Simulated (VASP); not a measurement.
# Co (Fddd) in VASP: further runs

The runs below take Co through single point, with BLYP.

Program: VASP 6.6.1. These are calculated values, not measurements. Logs are shortened: lines on timing, memory, paths and dates and some standing lists are left out, and cuts for length are marked.

### Step 1. The cell of the first run

The typed cell holds 2 atoms: a = 3.331 Å, b = 3.331 Å, c = 3.332 Å, α = 98.01°, β = 98.01°, γ = 136.16°.

### Step 2. Single point, BLYP

The input, INCAR:

```
PREC     = Accurate       # precision mode
ENCUT    = 520            # plane-wave cutoff, eV
EDIFF    = 1E-7           # SCF threshold, eV
ISMEAR   = -1             # smearing method
SIGMA    = 0.1            # smearing width, eV
LREAL    = F              # projectors in reciprocal space
LASPH    = T              # aspherical terms in the spheres
NELM     = 100            # most SCF steps
ALGO     = Normal         # electronic algorithm
ISIF     = 2              # what is computed and relaxed
LWAVE    = F              # write WAVECAR
LCHARG   = F              # write CHGCAR
GGA      = B5             # functional
ALDAX    = 1.0          
AGGAX    = 1.0          
AGGAC    = 1.0          
ALDAC    = 0.0          
NBANDS   = 16             # bands
ISYM     = 0
```

The input, KPOINTS:

```
Automatic mesh
0
Gamma
  15 15 10
```

The input, POSCAR:

```
Co
1.0
   -2.1852704257      2.1852878075      1.2436745976
    2.1852878075     -2.1852704257      1.2436745976
    2.1861896345      2.1861896345     -1.2436427628
Co
2
Direct
    0.0000023959      0.9999976041      1.0000000000
    0.7499976041      0.2500023959      0.5000000000
```

Potentials or basis: VASP PAW PBE potentials, release 64 (Co).

On the command line:

```bash
cat potpaw_PBE.64/Co/POTCAR > POTCAR
mpirun -np 1 vasp_std > vasp.out
```

OUTCAR:

```text
PREC = Accurate
   ENCUT = 520
   EDIFF = 1E-7
   ISMEAR = -1
   LREAL = F
   LASPH = T
   NELM = 100
   ISIF = 2
   GGA = B5
   ISYM = 0

 ion  position               nearest neighbor table
   1  0.000  1.000  0.000-   2 2.27   2 2.27   2 2.27   2 2.27   2 2.87   2 2.87   2 2.87   2 2.87

   2  0.750  0.250  0.500-   1 2.27   1 2.27   1 2.27   1 2.27   1 2.87   1 2.87   1 2.87   1 2.87

IMPORTANT INFORMATION: All symmetrisations will be switched off!
NOSYMM: (Re-)initialisation of all symmetry stuff for point group C_1.

----------------------------------------------------------------------------------------

                                     Primitive cell

  volume of cell :      23.7664

  direct lattice vectors                    reciprocal lattice vectors
    -2.185270426  2.185287807  1.243674598    -0.000051029  0.228752696  0.402032825
     2.185287807 -2.185270426  1.243674598     0.228752696 -0.000051029  0.402032825
     2.186189634  2.186189634 -1.243642763     0.228707521  0.228707521 -0.000003196

  length of vectors
     3.331308473  3.331308473  3.332491194     0.462556149  0.462556149  0.323441278

  position of ions in fractional coordinates (direct lattice)
     0.000002396  0.999997604  0.000000000
     0.749997604  0.250002396  0.500000000

  ion indices of the primitive-cell ions
   primitive index   ion index
                 1           1
                 2           2

----------------------------------------------------------------------------------------

 KPOINTS: Automatic mesh

Automatic generation of k-mesh.
 Grid dimensions read from file:
 generate k-points for:   15   15   10

 Generating k-lattice:

  Cartesian coordinates                     Fractional coordinates (reciprocal lattice)
    -0.000003402  0.015250180  0.026802188     0.066666667 -0.000000000  0.000000000
     0.015250180 -0.000003402  0.026802188    -0.000000000  0.066666667  0.000000000
     0.022870752  0.022870752 -0.000000320     0.000000000  0.000000000  0.100000000

  Length of vectors
     0.030837077  0.030837077  0.032344128

  Shift w.r.t. Gamma in fractional coordinates (k-lattice)
     0.000000000  0.000000000  0.000000000

 Subroutine IBZKPT returns following result:
[... 39 lines left out ...]
 SYSTEM =  unknown system
   PREC   = accura    normal or accurate (medium, high low for compatibility)
   ISTART =      0    job   : 0-new  1-cont  2-samecut
   ICHARG =      2    charge: 1-file 2-atom 10-const
   ISPIN  =      1    spin polarized calculation?
   LNONCOLLINEAR =      F non collinear calculations
   LSORBIT =      F    spin-orbit coupling
   LASPH  =      T    aspherical Exc in radial PAW
   ENCUT  =  520.0 eV  38.22 Ry    6.18 a.u.   6.19  6.19  6.20*2*pi/ulx,y,z
   NELM   =    100;   NELMIN=  2; NELMDL= -5     # of ELM steps
   EDIFF  = 0.1E-06   stopping-criterion for ELM
   LREAL  =      F    real-space projection
   EDIFFG = 0.1E-05   stopping-criterion for IOM
   NSW    =      0    number of steps for IOM
   IBRION =     -1    ionic relax: 0-MD 1-quasi-New 2-CG
   NFREE  =      0    steps in history (QN), initial steepest desc. (CG)
   ISIF   =      2    stress and relaxation
   ISYM   =      0    0-nonsym 1-usesym 2-fastsym
   POTIM  = 0.5000    time-step for ionic-motion
   TEBEG  =    0.0;   TEEND  =   0.0 temperature during run
   PSTRESS=    0.0 pullay stress
   NELECT =      18.0000    total number of electrons
   NUPDOWN=      -1.0000    fix difference up-down
   EMIN   =  10.00;   EMAX   =-10.00  energy-range for DOS
   EFERMI =   0.00;   METHOD = LEGACY
   ISMEAR =    -1;   SIGMA  =   0.10  broadening in eV -4-tet -1-fermi 0-gaus
   EFERMI_NEDOS =   21; number of points for ismear=-14 and -15
   IALGO  =     38    algorithm
   IMIX   =      4    mixing-type and parameters
     AMIX     =   0.40;   BMIX     =  1.00
     AMIX_MAG =   1.60;   BMIX_MAG =  1.00
  volume/ion in A,a.u.               =      11.88        80.19
  Fermi-wavevector in a.u.,A,eV,Ry     =   1.492260  2.819963 30.298009  2.226841
  Thomas-Fermi vector in A             =   2.604811
   LORBIT       =      0    0 simple, 1 ext, 2 COOP (PROOUT), +10 PAW based schemes
   GGA     = B5    functional components
   LHFCALC =     F    Hartree Fock is set to
   AEXX    =    0.0000 exact exchange contribution
   IVDW    =     0    specifies the selected vdW correction
   LEPSILON=     F    determine dielectric tensor
   LRPA    =     F    only Hartree local field effects (RPA)
 non-spin polarized calculation
  energy-cutoff  :      520.00
  volume of cell :       23.77
 maximum number of plane-waves:       658
 NGX is ok and might be reduce to    28
   NGX = 13   NGY = 13   NGZ = 13

 number of electron      17.9999998 magnetization

 Free energy of the ion-electron system (eV)
  ---------------------------------------------------
  ext. energy  EPLUGINS =         0.00000000
  ---------------------------------------------------
  free energy    TOTEN  =       -10.96320859 eV

  energy without entropy =      -10.80146853  energy(sigma->0) =      -10.88233856

 E-fermi :   9.3852     XC(G=0): -12.2153

 val. band max:        9.3849384303   @ k =  -0.2667   0.0000   0.4000
 cond. band min:       9.3852132202   @ k =  -0.1333   0.4000   0.0000
 fundamental gap:      0.0002747900
 Fermi energy:         9.3851537854

 k-point     1 :       0.0000    0.0000    0.0000
  band No.  band energies     occupation
      1       1.3585      2.00000
      2       5.2588      2.00000
      3       6.2308      2.00000
      4       6.8144      2.00000
      5       7.2646      2.00000
      6       8.7874      1.99494
[... 433 lines left out ...]
      3       6.4112      2.00000
      4       7.0396      2.00000
      5       7.5541      2.00000
      6       7.7690      2.00000
[... 8 lines left out ...]
     15      22.5925      0.00000
     16      23.4699      0.00000

 [... further k-points ...]
[... 5 lines left out ...]
  --------------------------------------------------------------------------------------
  -------------------------------------------------------------------------------------
  Total       -0.0510704     -0.0510705     -0.0329828      0.0012817      0.0000702      0.0000701
  in kB       -3.4428366     -3.4428421     -2.2234869      0.0864011      0.0047333      0.0047290
  external PRESSURE =      -3.0363886 kB  Pullay stress =       0.0000000 kB

 VOLUME and BASIS-vectors are now :
 -----------------------------------------------------------------------------
  energy-cutoff  :      520.00
  volume of cell :       23.77
      direct lattice vectors                 reciprocal lattice vectors
    -2.185270426  2.185287807  1.243674598    -0.000051029  0.228752696  0.402032825
     2.185287807 -2.185270426  1.243674598     0.228752696 -0.000051029  0.402032825
     2.186189634  2.186189634 -1.243642763     0.228707521  0.228707521 -0.000003196

 POSITION                                       TOTAL-FORCE (eV/Angst)
 -----------------------------------------------------------------------------------
      2.18528     -2.18526      1.24367        -0.000034      0.000034      0.000000
      0.00047      2.18573      0.62185         0.000034     -0.000034     -0.000000
 -----------------------------------------------------------------------------------
    total drift:                                0.000000     -0.000000     -0.000000

  FREE ENERGIE OF THE ION-ELECTRON SYSTEM (eV)
  ---------------------------------------------------
  free  energy   TOTEN  =       -10.9632085950 eV

  energy  without entropy=      -10.8014685269  energy(sigma->0) =      -10.88233856
```

It took 13 min on 1 thread of Intel Xeon Platinum 8375C at 2.90GHz (Ice Lake), shared host; peak memory 0.47 GiB.

Results:

```yaml
Free_energy: -10.9632 eV
Pressure: -0.3 GPa
Band_gap_on_the_k_mesh: zero (band 9 reaches 9.99 eV, above the bottom of band 10 at 8.84 eV)
```

Caveat: the PAW data sets were made with another functional, which shifts forces and pressure a little; the run has no spin polarisation.

[end of part 1 of 2]
